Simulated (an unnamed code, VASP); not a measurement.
**Ge2W3: VASP beside the unnamed code**

```
Ge W
1.0
     2.29757    1.32650    4.39417
    -2.29757    1.32650    4.39417
     0.00000   -2.65301    4.39417
Ge W
2 3
Direct
  0.19984 0.19984 0.19984
  0.80016 0.80016 0.80016
  0.60067 0.60067 0.60067
  0.39933 0.39933 0.39933
  0.00000 0.00000 0.00000
```

Change from the starting cell: species swapped into the Li3Ga2 type (R-3m, No. 166).

Alike in both runs: functional PBE; k mesh 6 × 6 × 6; occupations gaussian, width 0.1 eV; no spin polarisation.

The unnamed code relaxed the structure, and its values are those at the end. VASP's run is a single point on that final structure, the one shown.

```csv
,VASP,unnamed code
version,VASP 6.6.1,unnamed code
potentials or method,"VASP PAW PBE potentials, release 64 (Ge_d, W_sv)","scalar-relativistic, plane waves, PAW"
plane-wave cutoff (eV),500,420
valence electrons in the cell,70,70
```

```tsv
	VASP	unnamed code	unnamed code less VASP
gap on the k mesh at the Fermi level (eV)	none	none	-
pressure (GPa)	0.2	0.0	-0.27
rms of the force components (eV/Å)	0.009	0.006	-0.0029
```

A gap of «none» marks a metal or a gap that the smearing closes.

Spin-orbit coupling is off throughout.

Cost of the runs:

- unnamed code: 97 s of wall time on 1 thread of an Intel Xeon at 2.5 GHz (Skylake/Cascade Lake), started by `dft run input.yaml --threads 1 --pin off --max-ram 2560MiB --backend cpu --events-out ev --progress --plain --runs-dir out`.

Each run was timed once on a shared host, so it is rough. The unnamed code's time covers its whole relaxation, of 7 steps. The unnamed code was a development build. These times show the scale of the cost.
